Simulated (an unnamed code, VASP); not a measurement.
## Ge2Sb2Te5: VASP beside the unnamed code

File INCAR:

```
SYSTEM = Ge2Sb2Te5
ALGO = Normal
EDIFF = 1E-6
ENCUT = 520
GGA = PE
ISIF = 2
ISMEAR = 0
LASPH = .TRUE.
LCHARG = .TRUE.
LELF = .TRUE.
LREAL = .FALSE.
LVHAR = .TRUE.
LWAVE = .FALSE.
NBANDS = 44
NELM = 80
PREC = Accurate
SIGMA = 0.03
```

KPOINTS

```
k-points
0
G
  12 12 2
  0 0 0
```

Contents of POSCAR:

```
Ge2Sb2Te5
1.0
    4.0198848015      0.0000000000      0.0000000000
   -2.0099424007      3.4813223584      0.0000000000
    0.0000000000      0.0000000000     19.2669058650
Ge Sb Te
2 2 5
Direct
    0.0000000000      0.0000000000      0.3313200918
    0.0000000000      0.0000000000      0.6686799082
    0.3333333333      0.6666666667      0.1120971408
    0.6666666667      0.3333333333      0.8879028592
    0.0000000000      0.0000000000      0.0000000000
    0.3333333333      0.6666666667      0.7914345914
    0.6666666667      0.3333333333      0.2085654086
    0.3333333333      0.6666666667      0.4096023866
    0.6666666667      0.3333333333      0.5903976134
```

Input for the unnamed code:

```yaml
crystal:
  lattice:
    - [4.0198848015, 0.0, 0.0]
    - [-2.0099424007, 3.4813223584, 0.0]
    - [0.0, 0.0, 19.266905865]
  atoms:
    - { symbol: Ge, position: [0.0, 0.0, 0.3313200918] }
    - { symbol: Ge, position: [0.0, 0.0, 0.6686799082] }
    - { symbol: Sb, position: [0.3333333333, 0.6666666667, 0.1120971408] }
    - { symbol: Sb, position: [0.6666666667, 0.3333333333, 0.8879028592] }
    - { symbol: Te, position: [0.0, 0.0, 0.0] }
    - { symbol: Te, position: [0.3333333333, 0.6666666667, 0.7914345914] }
    - { symbol: Te, position: [0.6666666667, 0.3333333333, 0.2085654086] }
    - { symbol: Te, position: [0.3333333333, 0.6666666667, 0.4096023866] }
    - { symbol: Te, position: [0.6666666667, 0.3333333333, 0.5903976134] }
basis:
  ecutwfc: 420
kpoints:
  mp_grid: { grid: [12, 12, 2] }
hamiltonian:
  xc: pbe
scf:
  occupations: { method: gaussian, width: 0.03 }
output:
  forces: true
  stress: true
  eigenvalues: true
```

Alike in both runs: task single point; functional PBE; k mesh 12 × 12 × 2; occupations gaussian, width 0.03 eV; no spin polarisation.

|  | VASP | unnamed code |
| --- | --- | --- |
| version | VASP 6.6.1 | unnamed code |
| potentials or method | VASP PAW PBE potentials, release 64 (Ge_d, Sb, Te) | scalar-relativistic, plane waves, PAW |
| plane-wave cutoff (eV) | 520 | 420 |
| valence electrons in the cell | 68 | 138 |

The unnamed code gave:

- gap on the k mesh at the Fermi level (eV): none
- pressure (GPa): 2.8
- traceless stress, the component that is largest in VASP (GPa): -2.74
- rms of the force components (eV/Å): 0.060

Problem. What did VASP give for the same quantities?

Solution. gap on the k mesh at the Fermi level (eV): none; pressure (GPa): 2.9; traceless stress, the component that is largest in VASP (GPa): -2.73; rms of the force components (eV/Å): 0.072.

Atom by atom the forces differ by 0.012 eV/Å (rms over components). A gap of «none» marks a metal or a gap that the smearing closes. With one functional, cell and mesh, what is left measures potentials, basis and numerics. VASP's potentials hold 68 valence electrons a cell and the unnamed code's 138, so a difference there can come from the potentials and not from the codes.

Neither program's run includes spin-orbit coupling.

Cost of the runs:

|  | VASP | unnamed code |
| --- | --- | --- |
| wall time | not given | 11 s |
| run on | 1 core | 2 threads |
| processor | AMD EPYC 9R45 (Zen 5) | Intel Xeon 6975P-C (Granite Rapids) |
| launch command | `mpirun -np 1 vasp_std > vasp.out` | `dft run input.yaml --threads 2 --pin off --max-ram 4096MiB --backend cpu --events-out ev --progress --plain --runs-dir out` |

Each time is that of a single run on a host shared with other jobs, which can slow it. A run may also have computed things that aren't shown. The unnamed code was a development build.
